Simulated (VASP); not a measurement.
# RuSe in VASP: a series of runs

RuSe is run at these levels: PBE; tasks: single point.

Everything below comes from runs of VASP 6.6.1. Logs are shortened: lines on timing, memory, paths and dates and some standing lists are left out, and cuts for length are marked.

## 1. The cell of the first run

Symmetry: I4mm, No. 107, tetragonal system. Conventional cell: a = 3.635 Å, b = 3.635 Å, c = 5.141 Å, α = 90.00°, β = 90.00°, γ = 90.00°. Within 3.2 Å of Ru (site symmetry 4mm) lie 6 Se at 2.45 to 2.69 Å. Within 3.2 Å of Se (site symmetry 4mm) lie 6 Ru at 2.45 to 2.69 Å.

## 2. Single point, PBE (atom 1 (Ru) moved 0.12 Å along y)

INCAR

```
ALGO     = Normal         # electronic algorithm
EDIFF    = 1E-6           # SCF threshold, eV
ENCUT    = 500            # plane-wave cutoff, eV
GGA      = PE             # functional
GGA_COMPAT= F            
ISIF     = 2              # what is computed and relaxed
ISMEAR   = 0              # smearing method
LASPH    = T              # aspherical terms in the spheres
LCHARG   = T              # write CHGCAR
LELF     = T              # ELF
LREAL    = F              # projectors in reciprocal space
LVHAR    = T            
LWAVE    = F              # write WAVECAR
NBANDS   = 17             # bands
NELM     = 120            # most SCF steps
PREC     = Accurate       # precision mode
SIGMA    = 0.05           # smearing width, eV
```

KPOINTS

```
k-points
0
Gamma
  12 12 12
```

POSCAR

```
RuSe
1.0
    0.0000000000      2.5704067165      2.5704067165
    2.5704067165      0.0000000000      2.5704067165
    2.5704067165      2.5704067165      0.0000000000
Ru Se
1 1
Direct
    0.5233426094      0.4766573906      0.5233426094
    0.0000000000      0.0000000000      0.0000000000
```

Potentials or basis: VASP PAW PBE potentials, release 64 (Ru_pv, Se).

Launch:

```bash
cat potpaw_PBE.64/Ru_pv/POTCAR potpaw_PBE.64/Se/POTCAR > POTCAR
mpirun -np 1 vasp_std > vasp.out
```

OUTCAR:

```text
EDIFF = 1E-6
   ENCUT = 500
   GGA = PE
   ISIF = 2
   ISMEAR = 0
   LASPH = T
   LREAL = F
   NELM = 120
   PREC = Accurate

 ion  position               nearest neighbor table
   1  0.523  0.477  0.523-   2 2.45   2 2.57   2 2.57   2 2.57   2 2.57   2 2.69
   2  0.000  0.000  0.000-   1 2.45   1 2.57   1 2.57   1 2.57   1 2.57   1 2.69

  LATTYP: Found a face centered cubic cell.
 ALAT       =     5.1408134330

  Lattice vectors:

 A1 = (   0.0000000000,   2.5704067165,   2.5704067165)
 A2 = (   2.5704067165,   0.0000000000,   2.5704067165)
 A3 = (   2.5704067165,   2.5704067165,   0.0000000000)

Analysis of symmetry for initial positions (statically):
=====================================================================
 Subroutine PRICEL returns:
 Original cell was already a primitive cell.

 Routine SETGRP: Setting up the symmetry group for a
 face centered cubic supercell.

 Subroutine GETGRP returns: Found  8 space group operations
 (whereof  8 operations were pure point group operations)
 out of a pool of 48 trial point group operations.

The static configuration has the point symmetry C_4v.

Analysis of symmetry for dynamics (positions and initial velocities):
=====================================================================
 Subroutine PRICEL returns:
 Original cell was already a primitive cell.

 Routine SETGRP: Setting up the symmetry group for a
 face centered cubic supercell.

 Subroutine GETGRP returns: Found  8 space group operations
 (whereof  8 operations were pure point group operations)
 out of a pool of 48 trial point group operations.

The dynamic configuration has the point symmetry C_4v.

 Subroutine INISYM returns: Found  8 space group operations
 (whereof  8 operations are pure point group operations),
 and found     1 'primitive' translations

----------------------------------------------------------------------------------------

                                     Primitive cell

  volume of cell :      33.9653

  direct lattice vectors                    reciprocal lattice vectors
     0.000000000  2.570406716  2.570406716    -0.194521745  0.194521745  0.194521745
     2.570406716  0.000000000  2.570406716     0.194521745 -0.194521745  0.194521745
     2.570406716  2.570406716  0.000000000     0.194521745  0.194521745 -0.194521745

  length of vectors
     3.635104039  3.635104039  3.635104039     0.336921546  0.336921546  0.336921546

  position of ions in fractional coordinates (direct lattice)
     0.523342609  0.476657391  0.523342609
     0.000000000  0.000000000  0.000000000

  ion indices of the primitive-cell ions
   primitive index   ion index
                 1           1
                 2           2

----------------------------------------------------------------------------------------

 KPOINTS: k-points

Automatic generation of k-mesh.
 Grid dimensions read from file:
 generate k-points for:   12   12   12

 Generating k-lattice:

  Cartesian coordinates                     Fractional coordinates (reciprocal lattice)
    -0.016210145  0.016210145  0.016210145     0.083333333  0.000000000  0.000000000
     0.016210145 -0.016210145  0.016210145     0.000000000  0.083333333  0.000000000
     0.016210145  0.016210145 -0.016210145     0.000000000  0.000000000  0.083333333

  Length of vectors
     0.028076795  0.028076795  0.028076795

  Shift w.r.t. Gamma in fractional coordinates (k-lattice)
     0.000000000  0.000000000  0.000000000

 Subroutine IBZKPT returns following result:
 ===========================================

 Found    163 irreducible k-points:

 Following reciprocal coordinates:
            Coordinates               Weight
  0.000000  0.000000  0.000000      1.000000
  0.083333  0.000000  0.000000      8.000000
  0.166667  0.000000  0.000000      8.000000
  0.250000  0.000000  0.000000      8.000000
  0.333333  0.000000  0.000000      8.000000
  0.416667  0.000000  0.000000      8.000000
[... 16 lines left out ...]
  0.083333  0.000000 -0.333333      8.000000
 -0.250000  0.083333  0.000000     16.000000
 [... further k-points ...]
   k-points           NKPTS =    163   k-points in BZ     NKDIM =    163   number of bands    NBANDS=     17
   number of dos      NEDOS =    301   number of ions     NIONS =      2
   total plane-waves  NPLWV =  21952
   dimension x,y,z NGX =    28 NGY =   28 NGZ =   28
   dimension x,y,z NGXF=    56 NGYF=   56 NGZF=   56
   ions per type =               1   1
   NGX,Y,Z   is equivalent  to a cutoff of  12.81, 12.81, 12.81 a.u.
   NGXF,Y,Z  is equivalent  to a cutoff of  25.61, 25.61, 25.61 a.u.
 SYSTEM =  unknown system
   PREC   = accura    normal or accurate (medium, high low for compatibility)
   ISTART =      0    job   : 0-new  1-cont  2-samecut
   ICHARG =      2    charge: 1-file 2-atom 10-const
   ISPIN  =      1    spin polarized calculation?
   LNONCOLLINEAR =      F non collinear calculations
   LSORBIT =      F    spin-orbit coupling
   LASPH  =      T    aspherical Exc in radial PAW
   ENCUT  =  500.0 eV  36.75 Ry    6.06 a.u.   6.63  6.63  6.63*2*pi/ulx,y,z
   NELM   =    120;   NELMIN=  2; NELMDL= -5     # of ELM steps
   EDIFF  = 0.1E-05   stopping-criterion for ELM
   LREAL  =      F    real-space projection
   EDIFFG = 0.1E-04   stopping-criterion for IOM
   NSW    =      0    number of steps for IOM
   IBRION =     -1    ionic relax: 0-MD 1-quasi-New 2-CG
   NFREE  =      0    steps in history (QN), initial steepest desc. (CG)
   ISIF   =      2    stress and relaxation
   ISYM   =      2    0-nonsym 1-usesym 2-fastsym
   POTIM  = 0.5000    time-step for ionic-motion
   TEBEG  =    0.0;   TEEND  =   0.0 temperature during run
   PSTRESS=    0.0 pullay stress
   NELECT =      20.0000    total number of electrons
   NUPDOWN=      -1.0000    fix difference up-down
   EMIN   =  10.00;   EMAX   =-10.00  energy-range for DOS
   EFERMI =   0.00;   METHOD = LEGACY
   ISMEAR =     0;   SIGMA  =   0.05  broadening in eV -4-tet -1-fermi 0-gaus
   EFERMI_NEDOS =   21; number of points for ismear=-14 and -15
   IALGO  =     38    algorithm
   IMIX   =      4    mixing-type and parameters
     AMIX     =   0.40;   BMIX     =  1.00
     AMIX_MAG =   1.60;   BMIX_MAG =  1.00
  volume/ion in A,a.u.               =      16.98       114.60
  Fermi-wavevector in a.u.,A,eV,Ry     =   1.372165  2.593016 25.617547  1.882837
  Thomas-Fermi vector in A             =   2.497797
   LORBIT       =      0    0 simple, 1 ext, 2 COOP (PROOUT), +10 PAW based schemes
   GGA     = PE    functional components
   LHFCALC =     F    Hartree Fock is set to
   AEXX    =    0.0000 exact exchange contribution
   IVDW    =     0    specifies the selected vdW correction
   LEPSILON=     F    determine dielectric tensor
   LRPA    =     F    only Hartree local field effects (RPA)
 non-spin polarized calculation
 Gauss-broadening in eV      SIGMA  =   0.05
  energy-cutoff  :      500.00
  volume of cell :       33.97
 maximum number of plane-waves:       883
   NGX = 13   NGY = 13   NGZ = 13

 number of electron      20.0000002 magnetization

 Free energy of the ion-electron system (eV)
  ---------------------------------------------------
  ext. energy  EPLUGINS =         0.00000000
  ---------------------------------------------------
  free energy    TOTEN  =       -11.80334420 eV

  energy without entropy =      -11.79896526  energy(sigma->0) =      -11.80115473

 E-fermi :   8.5580     XC(G=0): -11.9007

 val. band max:        8.5564601444   @ k =  -0.3333   0.4167   0.0833
 cond. band min:       8.5697917701   @ k =   0.0833   0.0833   0.0000
 fundamental gap:      0.0133316257
 Fermi energy:         8.5579643922

 k-point     1 :       0.0000    0.0000    0.0000
  band No.  band energies     occupation
      1     -33.5234      2.00000
      2     -33.4867      2.00000
      3     -33.4867      2.00000
      4      -6.8733      2.00000
      5       6.1639      2.00000
      6       6.2754      2.00000
[... 9 lines left out ...]
     16      20.5373      0.00000
     17      20.6941      0.00000

 k-point     2 :       0.0833    0.0000    0.0000
  band No.  band energies     occupation
      1     -33.5248      2.00000
      2     -33.4890      2.00000
      3     -33.4870      2.00000
      4      -6.7893      2.00000
      5       5.5025      2.00000
      6       5.8200      2.00000
[... 9 lines left out ...]
     16      20.3115      0.00000
     17      20.7150      0.00000

 k-point     3 :       0.1667    0.0000    0.0000
  band No.  band energies     occupation
      1     -33.5294      2.00000
      2     -33.4946      2.00000
      3     -33.4879      2.00000
      4      -6.5477      2.00000
      5       4.5124      2.00000
      6       5.0612      2.00000
[... 9 lines left out ...]
     16      19.4838      0.00000
     17      20.7710      0.00000

 k-point     4 :       0.2500    0.0000    0.0000
  band No.  band energies     occupation
      1     -33.5372      2.00000
      2     -33.5007      2.00000
      3     -33.4892      2.00000
      4      -6.1828      2.00000
      5       3.3496      2.00000
      6       4.4117      2.00000
[... 9 lines left out ...]
     16      18.2877      0.00000
     17      21.2957      0.00000

 k-point     5 :       0.3333    0.0000    0.0000
  band No.  band energies     occupation
      1     -33.5466      2.00000
      2     -33.5052      2.00000
      3     -33.4905      2.00000
      4      -5.7625      2.00000
      5       2.2689      2.00000
      6       3.9269      2.00000
[... 9 lines left out ...]
     16      18.8896      0.00000
     17      20.8453      0.00000

 k-point     6 :       0.4167    0.0000    0.0000
  band No.  band energies     occupation
      1     -33.5541      2.00000
      2     -33.5077      2.00000
      3     -33.4914      2.00000
      4      -5.4031      2.00000
      5       1.4928      2.00000
      6       3.6237      2.00000
[... 9 lines left out ...]
     16      20.3719      0.00000
     17      20.8430      0.00000

 k-point     7 :       0.5000    0.0000    0.0000
  band No.  band energies     occupation
      1     -33.5570      2.00000
      2     -33.5085      2.00000
      3     -33.4917      2.00000
      4      -5.2562      2.00000
      5       1.2046      2.00000
      6       3.5225      2.00000
[... 9 lines left out ...]
     16      20.8255      0.00000
     17      21.0237      0.00000

 k-point     8 :       0.0833    0.0833    0.0000
  band No.  band energies     occupation
      1     -33.5246      2.00000
      2     -33.4896      2.00000
      3     -33.4879      2.00000
      4      -6.7632      2.00000
      5       5.1756      2.00000
      6       5.9580      2.00000
[... 9 lines left out ...]
     16      20.0168      0.00000
     17      21.1972      0.00000
[... 203 lines left out ...]
      1     -33.5567      2.00000
      2     -33.5094      2.00000
      3     -33.4926      2.00000
      4      -5.2757      2.00000
      5       1.3466      2.00000
      6       3.4990      2.00000
[... 9 lines left out ...]
     16      20.2033      0.00000
     17      20.8411      0.00000

 k-point    20 :      -0.4167    0.0833    0.0000
  band No.  band energies     occupation
      1     -33.5553      2.00000
      2     -33.5083      2.00000
      3     -33.4937      2.00000
      4      -5.3201      2.00000
      5       1.4283      2.00000
      6       3.5443      2.00000
[... 9 lines left out ...]
     16      20.1378      0.00000
     17      20.8446      0.00000

 k-point    21 :       0.0833    0.0000   -0.4167
  band No.  band energies     occupation
      1     -33.5545      2.00000
      2     -33.5111      2.00000
      3     -33.4917      2.00000
      4      -5.3212      2.00000
      5       1.4304      2.00000
      6       3.5781      2.00000
[... 9 lines left out ...]
     16      20.1284      0.00000
     17      20.8412      0.00000

 k-point    22 :      -0.3333    0.0833    0.0000
  band No.  band energies     occupation
      1     -33.5500      2.00000
      2     -33.5054      2.00000
      3     -33.4932      2.00000
      4      -5.6051      2.00000
      5       1.9967      2.00000
      6       3.7167      2.00000
[... 9 lines left out ...]
     16      19.1681      0.00000
     17      20.8507      0.00000

 k-point    23 :       0.0833    0.0000   -0.3333
  band No.  band energies     occupation
      1     -33.5474      2.00000
      2     -33.5109      2.00000
      3     -33.4903      2.00000
      4      -5.6066      2.00000
      5       1.9973      2.00000
      6       3.7352      2.00000
[... 9 lines left out ...]
     16      19.1462      0.00000
     17      21.6006      0.00000

 k-point    24 :      -0.2500    0.0833    0.0000
  band No.  band energies     occupation
      1     -33.5418      2.00000
      2     -33.5009      2.00000
      3     -33.4921      2.00000
      4      -5.9992      2.00000
      5       2.8911      2.00000
      6       4.0645      2.00000
[... 9 lines left out ...]
     16      18.0869      0.00000
     17      21.0733      0.00000

 [... further k-points ...]
[... 5 lines left out ...]
  --------------------------------------------------------------------------------------
  -------------------------------------------------------------------------------------
  Total       -0.0606145      0.6898430     -0.0606145     -0.0000000      0.0000000      0.0000000
  in kB       -2.8592452     32.5405793     -2.8592452     -0.0000000      0.0000000      0.0000000
  external PRESSURE =       8.9406963 kB  Pullay stress =       0.0000000 kB

 VOLUME and BASIS-vectors are now :
 -----------------------------------------------------------------------------
  energy-cutoff  :      500.00
  volume of cell :       33.97
      direct lattice vectors                 reciprocal lattice vectors
     0.000000000  2.570406716  2.570406716    -0.194521745  0.194521745  0.194521745
     2.570406716  0.000000000  2.570406716     0.194521745 -0.194521745  0.194521745
     2.570406716  2.570406716  0.000000000     0.194521745  0.194521745 -0.194521745

 POSITION                                       TOTAL-FORCE (eV/Angst)
 -----------------------------------------------------------------------------------
      2.57041      2.69041      2.57041         0.000000      0.549198      0.000000
      0.00000      0.00000      0.00000         0.000000     -0.549198      0.000000
 -----------------------------------------------------------------------------------
    total drift:                               -0.000000      0.000250     -0.000000

  FREE ENERGIE OF THE ION-ELECTRON SYSTEM (eV)
  ---------------------------------------------------
  free  energy   TOTEN  =       -11.8033442040 eV

  energy  without entropy=      -11.7989652559  energy(sigma->0) =      -11.80115473
```

Wall time 56 s (1 thread of Intel Xeon 8481C, shared host); peak memory 0.23 GiB.

Results:

- Free energy: -11.8033 eV
- Pressure: 0.9 GPa
- Largest force: 0.549 eV/Å
- Band gap on the k mesh: zero (bands 10 and 11 overlap by 1.24 eV)

Forces on the atoms (eV/Å):
```
Ru   0.000  0.549  0.000
Se   0.000 -0.549  0.000
```

Stress tensor (GPa, compression positive):
```
-0.29  0.00  0.00
 0.00  3.25  0.00
 0.00  0.00 -0.29
```

Levels at points of the mesh, in eV from the Fermi level:
```csv
k point,band 8,band 9,band 10,band 11,band 12,band 13
"(0.00, 0.00, 0.00)",-1.98,-1.85,-1.07,-1.07,-0.81,3.66
"(0.50, 0.00, 0.00)",-0.65,-0.64,0.03,3.29,4.07,4.43
"(0.50, 0.50, 0.00)",-2.64,-1.12,-0.21,-0.17,0.65,2.83
"(0.50, 0.00, 0.50)",-3.12,-1.21,-0.21,-0.21,0.56,2.89
```

Caveat: the cell differs from its parent crystal (atom 1 (Ru) moved 0.12 Å along y).

[end of part 1 of 2]
